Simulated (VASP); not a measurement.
# LiH (Pm-3m) in VASP: notebook

The runs below take LiH through single point, relaxation of cell and atoms, with PBE.

Everything below comes from runs of VASP 6.6.1. Logs are shortened: lines on timing, memory, paths and dates and some standing lists are left out, and cuts for length are marked.

### Step 1. The cell of the first run

It takes space group Pm-3m (No. 221, cubic). Conventional cell: a = 2.507 Å, b = 2.507 Å, c = 2.507 Å, α = 90.00°, β = 90.00°, γ = 90.00°. Within 2.9 Å of Li (site symmetry m-3m) lie 8 H at 2.17 Å and 6 Li at 2.51 Å. H (site symmetry m-3m) has 8 Li at 2.17 Å and 6 H at 2.51 Å within 2.9 Å.

### Step 2. Single point, PBE

File INCAR:

```
ALGO     = Normal         # electronic algorithm
EDIFF    = 1E-6           # SCF threshold, eV
ENCUT    = 750            # plane-wave cutoff, eV
GGA      = PE             # functional
GGA_COMPAT= F            
ISIF     = 2              # what is computed and relaxed
ISMEAR   = 0              # smearing method
LASPH    = T              # aspherical terms in the spheres
LCHARG   = F              # write CHGCAR
LREAL    = F              # projectors in reciprocal space
LWAVE    = F              # write WAVECAR
NBANDS   = 9              # bands
NELM     = 120            # most SCF steps
PREC     = Accurate       # precision mode
SIGMA    = 0.02           # smearing width, eV
```

File KPOINTS:

```
k-points
0
Gamma
  10 10 10
```

File POSCAR:

```
LiH
1.0
    2.5073220994      0.0000000000      0.0000000000
    0.0000000000      2.5073220994      0.0000000000
    0.0000000000      0.0000000000      2.5073220994
Li H
1 1
Direct
    0.0000000000      0.0000000000      0.0000000000
    0.5000000000      0.5000000000      0.5000000000
```

Potentials or basis: VASP PAW PBE potentials, release 64 (Li_sv, H).

Run with:

```bash
cat potpaw_PBE.64/Li_sv/POTCAR potpaw_PBE.64/H/POTCAR > POTCAR
mpirun -np 1 vasp_std > vasp.out
```

OUTCAR:

```text
EDIFF = 1E-6
   ENCUT = 750
   GGA = PE
   ISIF = 2
   ISMEAR = 0
   LASPH = T
   LREAL = F
   NELM = 120
   PREC = Accurate

 ion  position               nearest neighbor table
   1  0.000  0.000  0.000-
   2  0.500  0.500  0.500-

  LATTYP: Found a simple cubic cell.
 ALAT       =     2.5073220994

  Lattice vectors:

 A1 = (   2.5073220994,   0.0000000000,   0.0000000000)
 A2 = (   0.0000000000,   2.5073220994,   0.0000000000)
 A3 = (   0.0000000000,   0.0000000000,   2.5073220994)

Analysis of symmetry for initial positions (statically):
=====================================================================
 Subroutine PRICEL returns:
 Original cell was already a primitive cell.

 Routine SETGRP: Setting up the symmetry group for a
 simple cubic supercell.

 Subroutine GETGRP returns: Found 48 space group operations
 (whereof 48 operations were pure point group operations)
 out of a pool of 48 trial point group operations.

The static configuration has the point symmetry O_h .

Analysis of symmetry for dynamics (positions and initial velocities):
=====================================================================
 Subroutine PRICEL returns:
 Original cell was already a primitive cell.

 Routine SETGRP: Setting up the symmetry group for a
 simple cubic supercell.

 Subroutine GETGRP returns: Found 48 space group operations
 (whereof 48 operations were pure point group operations)
 out of a pool of 48 trial point group operations.

The dynamic configuration has the point symmetry O_h .

 Subroutine INISYM returns: Found 48 space group operations
 (whereof 48 operations are pure point group operations),
 and found     1 'primitive' translations

----------------------------------------------------------------------------------------

                                     Primitive cell

  volume of cell :      15.7627

  direct lattice vectors                    reciprocal lattice vectors
     2.507322099  0.000000000  0.000000000     0.398831885  0.000000000  0.000000000
     0.000000000  2.507322099  0.000000000     0.000000000  0.398831885  0.000000000
     0.000000000  0.000000000  2.507322099     0.000000000  0.000000000  0.398831885

  length of vectors
     2.507322099  2.507322099  2.507322099     0.398831885  0.398831885  0.398831885

  position of ions in fractional coordinates (direct lattice)
     0.000000000  0.000000000  0.000000000
     0.500000000  0.500000000  0.500000000

  ion indices of the primitive-cell ions
   primitive index   ion index
                 1           1
                 2           2

----------------------------------------------------------------------------------------

 KPOINTS: k-points

Automatic generation of k-mesh.
 Grid dimensions read from file:
 generate k-points for:   10   10   10

 Generating k-lattice:

  Cartesian coordinates                     Fractional coordinates (reciprocal lattice)
     0.039883189  0.000000000  0.000000000     0.100000000  0.000000000  0.000000000
     0.000000000  0.039883189  0.000000000     0.000000000  0.100000000  0.000000000
     0.000000000  0.000000000  0.039883189     0.000000000  0.000000000  0.100000000

  Length of vectors
     0.039883189  0.039883189  0.039883189

  Shift w.r.t. Gamma in fractional coordinates (k-lattice)
     0.000000000  0.000000000  0.000000000

 Subroutine IBZKPT returns following result:
 ===========================================

 Found     56 irreducible k-points:

 Following reciprocal coordinates:
            Coordinates               Weight
  0.000000  0.000000  0.000000      1.000000
  0.100000  0.000000  0.000000      6.000000
  0.200000  0.000000  0.000000      6.000000
  0.300000  0.000000  0.000000      6.000000
  0.400000  0.000000  0.000000      6.000000
  0.500000  0.000000  0.000000      3.000000
[... 16 lines left out ...]
  0.200000  0.100000  0.100000     24.000000
  0.300000  0.100000  0.100000     24.000000
 [... further k-points ...]
[... 43 lines left out ...]

  energy without entropy =       -5.65866187  energy(sigma->0) =       -5.65866187

 E-fermi :   3.7251     XC(G=0):  -8.6384

 val. band max:        3.4970387681   @ k =   0.5000   0.5000   0.5000
 cond. band min:       4.2134396767   @ k =   0.5000   0.0000   0.0000
 fundamental gap:      0.7164009086
 Fermi energy:         3.7251273327

 k-point     1 :       0.0000    0.0000    0.0000
  band No.  band energies     occupation
      1     -44.6009      2.00000
      2      -5.3015      2.00000
      3      15.4271      0.00000
      4      15.4271      0.00000
      5      15.4271      0.00000
      6      15.9668      0.00000
      7      18.5640      0.00000
      8      18.5640      0.00000
      9      35.0711      0.00000

 k-point     2 :       0.1000    0.0000    0.0000
  band No.  band energies     occupation
      1     -44.5959      2.00000
      2      -5.1500      2.00000
      3      12.6899      0.00000
      4      15.6513      0.00000
      5      15.6513      0.00000
      6      16.0981      0.00000
      7      18.8017      0.00000
      8      21.5071      0.00000
      9      33.5561      0.00000

 k-point     3 :       0.2000    0.0000    0.0000
  band No.  band energies     occupation
      1     -44.5829      2.00000
      2      -4.7130      2.00000
      3       9.5036      0.00000
      4      15.7690      0.00000
      5      16.3175      0.00000
      6      16.3175      0.00000
      7      19.5139      0.00000
      8      26.0104      0.00000
      9      30.4517      0.00000

 k-point     4 :       0.3000    0.0000    0.0000
  band No.  band energies     occupation
      1     -44.5667      2.00000
      2      -4.0603      2.00000
      3       6.8387      0.00000
      4      15.3450      0.00000
      5      17.3971      0.00000
      6      17.3971      0.00000
      7      20.6967      0.00000
      8      27.2996      0.00000
      9      27.2996      0.00000
[... 205 lines left out ...]
 k-point    22 :       0.1000    0.1000    0.1000
  band No.  band energies     occupation
      1     -44.5861      2.00000
      2      -4.8375      2.00000
      3      12.7058      0.00000
      4      12.7058      0.00000
      5      13.4666      0.00000
      6      18.1634      0.00000
      7      22.6608      0.00000
      8      22.6608      0.00000
      9      31.4451      0.00000

 k-point    23 :       0.2000    0.1000    0.1000
  band No.  band energies     occupation
      1     -44.5733      2.00000
      2      -4.3816      2.00000
      3       9.6916      0.00000
      4      13.3783      0.00000
      5      13.3927      0.00000
      6      18.6673      0.00000
      7      23.3212      0.00000
      8      26.6606      0.00000
      9      27.7989      0.00000

 k-point    24 :       0.3000    0.1000    0.1000
  band No.  band energies     occupation
      1     -44.5575      2.00000
      2      -3.6969      2.00000
      3       7.0332      0.00000
      4      13.3774      0.00000
      5      14.5184      0.00000
      6      19.1103      0.00000
      7      23.8527      0.00000
      8      25.0274      0.00000
      9      28.0409      0.00000

 [... further k-points ...]
[... 5 lines left out ...]
  --------------------------------------------------------------------------------------
  -------------------------------------------------------------------------------------
  Total       -0.0163190     -0.0163190     -0.0163190      0.0000000      0.0000000      0.0000000
  in kB       -1.6587267     -1.6587267     -1.6587267      0.0000000      0.0000000      0.0000000
  external PRESSURE =      -1.6587267 kB  Pullay stress =       0.0000000 kB

 VOLUME and BASIS-vectors are now :
 -----------------------------------------------------------------------------
  energy-cutoff  :      750.00
  volume of cell :       15.76
      direct lattice vectors                 reciprocal lattice vectors
     2.507322099  0.000000000  0.000000000     0.398831885  0.000000000  0.000000000
     0.000000000  2.507322099  0.000000000     0.000000000  0.398831885  0.000000000
     0.000000000  0.000000000  2.507322099     0.000000000  0.000000000  0.398831885

 POSITION                                       TOTAL-FORCE (eV/Angst)
 -----------------------------------------------------------------------------------
      0.00000      0.00000      0.00000         0.000000      0.000000      0.000000
      1.25366      1.25366      1.25366         0.000000      0.000000      0.000000
 -----------------------------------------------------------------------------------
    total drift:                                0.000000      0.000000     -0.000000

  FREE ENERGIE OF THE ION-ELECTRON SYSTEM (eV)
  ---------------------------------------------------
  free  energy   TOTEN  =        -5.6586618691 eV

  energy  without entropy=       -5.6586618691  energy(sigma->0) =       -5.65866187
```

Wall time 6.3 s (1 thread of Intel Xeon 8259CL, shared host); peak memory 0.14 GiB.

Results:

| Property | Result |
| --- | --- |
| Free energy | -5.6587 eV |
| Pressure | -0.2 GPa |
| Band gap on the k mesh | 0.72 eV, indirect (least direct gap 4.21 eV) |

Levels at points of the mesh, in eV from the valence-band top:
| k point | band 1 | band 2 | band 3 | band 4 | band 5 | band 6 | band 7 |
| --- | --- | --- | --- | --- | --- | --- | --- |
| (0.00, 0.00, 0.00) | -48.10 | -8.80 | 11.93 | 11.93 | 11.93 | 12.47 | 15.07 |
| (0.50, 0.00, 0.00) | -48.05 | -6.55 | 0.72 | 11.38 | 16.20 | 16.20 | 19.76 |
| (0.50, 0.50, 0.00) | -48.00 | -2.66 | 1.55 | 1.55 | 9.06 | 19.40 | 20.74 |
| (0.50, 0.50, 0.50) | -47.96 | 0.00 | 6.41 | 6.41 | 6.41 | 8.75 | 8.75 |

A k mesh can miss the band edges. PBE gaps usually lie below the measured ones, often by a third to a half.

### Step 3. Single point, PBE

This run uses another cell than the first one, of 7.90 Å³/atom, 1.002 times its volume.

File INCAR:

```
SYSTEM = LiH
PREC     = Accurate       ! precision mode
ENCUT    = 750            ! plane-wave cutoff, eV
EDIFF    = 1E-6           ! SCF threshold, eV
ISMEAR   = 0              ! smearing method
SIGMA    = 0.02           ! smearing width, eV
LREAL    = .False.        ! projectors in reciprocal space
LASPH    = .True.         ! aspherical terms in the spheres
NELM     = 120            ! most SCF steps
ALGO     = Normal         ! electronic algorithm
ISIF     = 2              ! what is computed and relaxed
LWAVE    = .False.        ! write WAVECAR
LCHARG   = .False.        ! write CHGCAR
GGA      = PE             ! functional
NBANDS   = 9              ! bands
GGA_COMPAT= .False.
```

File KPOINTS:

```
regular mesh
0
Gamma
  10 10 10
  0 0 0
```

File POSCAR:

```
LiH
1.0
    2.5092822595      0.0000000000      0.0000000000
    0.0000000000      2.5092822595      0.0000000000
    0.0000000000      0.0000000000      2.5092822595
Li H
1 1
Direct
    0.0000000000      0.0000000000      0.0000000000
    0.5000000000      0.5000000000      0.5000000000
```

Potentials or basis: VASP PAW PBE potentials, release 64 (Li_sv, H).

Run with:

```bash
cat potpaw_PBE.64/Li_sv/POTCAR potpaw_PBE.64/H/POTCAR > POTCAR
mpirun -np 1 vasp_std > vasp.out
```

Run time: 6 s. Hardware: 1 thread of Intel Xeon 8259CL, shared host; peak memory 0.13 GiB.

Results (log left out):

```
Free energy            : -5.6586 eV
Pressure               : -0.2 GPa
Band gap on the k mesh : 0.72 eV, indirect (least direct gap 4.21 eV)
```

Levels at points of the mesh, in eV from the valence-band top:
```csv
k point,band 1,band 2,band 3,band 4,band 5
"(0.00, 0.00, 0.00)",-48.09,-8.78,11.92,11.92,11.92
"(0.50, 0.00, 0.00)",-48.04,-6.54,0.72,11.36,16.18
"(0.50, 0.50, 0.00)",-47.99,-2.65,1.56,1.56,9.04
"(0.50, 0.50, 0.50)",-47.95,0.00,6.40,6.40,6.40
```

A k mesh can miss the band edges. PBE gaps usually lie below the measured ones, often by a third to a half.

### Step 4. Relaxation of cell and atoms, PBE

This run uses another cell than the first one, of 9.92 Å³/atom, 1.258 times its volume.

File INCAR:

```
SYSTEM = LiH
ALGO     = Normal         ! electronic algorithm
EDIFF    = 1E-7           ! SCF threshold, eV
EDIFFG   = -0.01          ! ionic threshold
ENCUT    = 750            ! plane-wave cutoff, eV
GGA      = PE             ! functional
GGA_COMPAT= .False.      
IBRION   = 2              ! ionic algorithm
ISIF     = 3              ! what is computed and relaxed
ISMEAR   = 0              ! smearing method
LASPH    = .True.         ! aspherical terms in the spheres
LCHARG   = .False.        ! write CHGCAR
LREAL    = .False.        ! projectors in reciprocal space
LWAVE    = .False.        ! write WAVECAR
NELM     = 120            ! most SCF steps
NELMIN   = 4            
NSW      = 80             ! ionic steps
PREC     = Accurate       ! precision mode
SIGMA    = 0.02           ! smearing width, eV
```

File KPOINTS:

```
k-points
0
Gamma
  10 10 10
  0 0 0
```

File POSCAR:

```
LiH
1.0
    2.7070338705      0.0000000000      0.0000000000
    0.0000000000      2.7070338705      0.0000000000
    0.0000000000      0.0000000000      2.7070338705
Li H
1 1
Direct
    0.0000000000      0.0000000000      0.0000000000
    0.5000000000      0.5000000000      0.5000000000
```

Run with:

```bash
cat potpaw_PBE.64/Li_sv/POTCAR potpaw_PBE.64/H/POTCAR > POTCAR
mpirun -np 1 vasp_std > vasp.out
```

Wall time 30 s (1 thread of Intel Xeon 8259CL, shared host); peak memory 0.14 GiB.

Results (log left out):

* Free energy: -5.6599 eV
* Relaxed volume: 7.86 Å³/atom
* Relaxed cell: a = 2.505 Å, b = 2.505 Å, c = 2.505 Å, α = 90.00°, β = 90.00°, γ = 90.00°
* Space group after relaxing (to 0.05 Å): Pm-3m (No. 221)
* Energy gained by relaxing: 42.8 meV/atom
* Ionic steps: 6
* Pressure after relaxing: 0.0 GPa
* Band gap on the k mesh: 0.71 eV, indirect (least direct gap 4.21 eV)

The path:
```
step  energy change (eV)  largest force (eV/Å)  pressure (GPa)  volume (Å³)
   1              0.0000                0.0000           -5.68        19.84
   2             -0.0326                0.0000           -4.81        18.85
   3             -0.0786                0.0000           -2.07        16.77
   4             -0.0220                0.0000            8.83        13.10
   5             -0.0855                0.0000           -0.32        15.87
   6             -0.0857                0.0000            0.01        15.73
```

Final structure:
```
Li H
1.0
     2.50542    0.00000    0.00000
     0.00000    2.50542    0.00000
     0.00000    0.00000    2.50542
Li H
1 1
Direct
  0.00000 0.00000 0.00000
  0.50000 0.50000 0.50000
```

Levels at points of the mesh, in eV from the valence-band top:
| k point | band 1 | band 2 | band 3 | band 4 | band 5 |
| --- | --- | --- | --- | --- | --- |
| (0.00, 0.00, 0.00) | -48.10 | -8.82 | 11.94 | 11.94 | 11.94 |
| (0.50, 0.00, 0.00) | -48.05 | -6.56 | 0.71 | 11.40 | 16.22 |
| (0.50, 0.50, 0.00) | -48.00 | -2.66 | 1.55 | 1.55 | 9.06 |
| (0.50, 0.50, 0.50) | -47.96 | 0.00 | 6.41 | 6.41 | 6.41 |

Caveat: the volume moved by over 15 % at a fixed basis, so the end points are rough.

### Step 5. Relaxation of cell and atoms, PBE

This run uses another cell than the first one, of 9.92 Å³/atom, 1.258 times its volume.

File INCAR:

```
PREC     = Accurate       # precision mode
ENCUT    = 750            # plane-wave cutoff, eV
EDIFF    = 1E-7           # SCF threshold, eV
ISMEAR   = 0              # smearing method
SIGMA    = 0.02           # smearing width, eV
LREAL    = False          # projectors in reciprocal space
LASPH    = True           # aspherical terms in the spheres
NELM     = 120            # most SCF steps
ALGO     = Normal         # electronic algorithm
ISIF     = 3              # what is computed and relaxed
LWAVE    = False          # write WAVECAR
LCHARG   = False          # write CHGCAR
GGA      = PE             # functional
IBRION   = 2              # ionic algorithm
NSW      = 80             # ionic steps
EDIFFG   = -0.01          # ionic threshold
GGA_COMPAT= False        
NELMIN   = 4
```

File KPOINTS:

```
Automatic mesh
0
Gamma
  10 10 10
```

POSCAR is that of step 4.

Run with:

```bash
cat potpaw_PBE.64/Li_sv/POTCAR potpaw_PBE.64/H/POTCAR > POTCAR
mpirun -np 1 vasp_std > vasp.out
```

It took 36 s on 1 thread of Intel Xeon 8259CL, shared host; peak memory 0.14 GiB.

It converged, with:

* Free energy: -5.6599 eV
* Relaxed volume: 7.86 Å³/atom
* Relaxed cell: a = 2.505 Å, b = 2.505 Å, c = 2.505 Å, α = 90.00°, β = 90.00°, γ = 90.00°
* Space group after relaxing (to 0.05 Å): Pm-3m (No. 221)
* Energy gained by relaxing: 42.8 meV/atom
* Ionic steps: 6
* Pressure after relaxing: 0.0 GPa
* Band gap on the k mesh: 0.71 eV, indirect (least direct gap 4.21 eV)

Step by step:
```
step  energy change (eV)  largest force (eV/Å)  pressure (GPa)  volume (Å³)
   1              0.0000                0.0000           -5.68        19.84
   2             -0.0326                0.0000           -4.81        18.85
   3             -0.0786                0.0000           -2.07        16.77
   4             -0.0220                0.0000            8.83        13.10
   5             -0.0855                0.0000           -0.32        15.87
   6             -0.0857                0.0000            0.01        15.73
```

Final structure:
```xyz
2
Lattice="2.5054 0.0000 0.0000 0.0000 2.5054 0.0000 0.0000 0.0000 2.5054" Properties=species:S:1:pos:R:3 pbc="T T T"
Li    0.0000    0.0000    0.0000
H     1.2527    1.2527    1.2527
```

Levels at points of the mesh, in eV from the valence-band top:
| k point | band 1 | band 2 | band 3 | band 4 | band 5 |
| --- | --- | --- | --- | --- | --- |
| (0.00, 0.00, 0.00) | -48.10 | -8.82 | 11.94 | 11.94 | 11.94 |
| (0.50, 0.00, 0.00) | -48.05 | -6.56 | 0.71 | 11.40 | 16.22 |
| (0.50, 0.50, 0.00) | -48.00 | -2.66 | 1.55 | 1.55 | 9.06 |
| (0.50, 0.50, 0.50) | -47.96 | 0.00 | 6.41 | 6.41 | 6.41 |

Caveat: the volume moved by over 15 % at a fixed basis, so the end points are rough. A k mesh can miss the band edges.

### Step 6. The runs side by side

```tsv
task	cell	gap on the mesh (eV)	pressure (GPa)
single point	a = 2.507 Å, 2 atoms	0.72	-0.2
single point	a = 2.509 Å, 2 atoms	0.72	-0.2
relaxation of cell and atoms	relaxed from a = 2.707 Å, 2 atoms	0.71	0.0
```

Alike in all rows: level PBE; potentials or basis VASP PAW PBE potentials, release 64 (Li_sv, H); no spin polarisation; k mesh 10 × 10 × 10; cutoff (eV) 750; smearing gaussian 0.02 eV.

Caveats: the volume moved by over 15 % at a fixed basis, so the end points are rough (some runs).

Total energies depend on the potentials used, so only differences within one code and one set of settings carry meaning.
